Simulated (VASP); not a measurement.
The system is PtS2.

```
Pt S
1.0
     3.54320    0.00000    0.00000
    -1.77160    3.06850    0.00000
     0.00000    0.00000    5.03880
Pt S
1 2
Direct
  0.00000 0.00000 0.00000
  0.33333 0.66667 0.25000
  0.66667 0.33333 0.75000
```

Base run:

```yaml
Program: VASP 6.6.1
Functional: PBEsol
Potentials_or_basis: VASP PAW PBE potentials, release 64 (Pt, S)
Cutoff: 500 eV
k_mesh: 6 × 6 × 4
Occupations: gaussian, width 0.05 eV
Spin: collinear spin
Starting_moments: "[1.0, 0.0, 0.0] μB"
Fixed_moment: 1 μB
```

Its results: pressure -0.9 GPa; site moments Pt +0.34; S +0.21 μB; largest force 0.006 eV/Å.

Q: The run is repeated on the same cell with these changes: fixed moment from 1 μB to 2 μB; moments at the start from [1.0, 0.0, 0.0] to [2.0, 0.0, 0.0]. What comes out?

A: Pressure 2.9 GPa; site moments Pt +0.67; S +0.42 μB; largest force 0.693 eV/Å.

Caveats: the PAW data sets were made with another functional, which shifts forces and pressure a little; the total moment is fixed, so each spin has its own Fermi level and the state may be an excited one.

Cost: of two timed runs behind this (PBEsol single point; inputs of 3 atoms), the shorter took 52 s of wall time and the longer 58 s, on one MPI rank of Intel Xeon 8481C. Launch command: `mpirun -np 1 vasp_std > vasp.out`. The hosts were shared, so the times are rough.
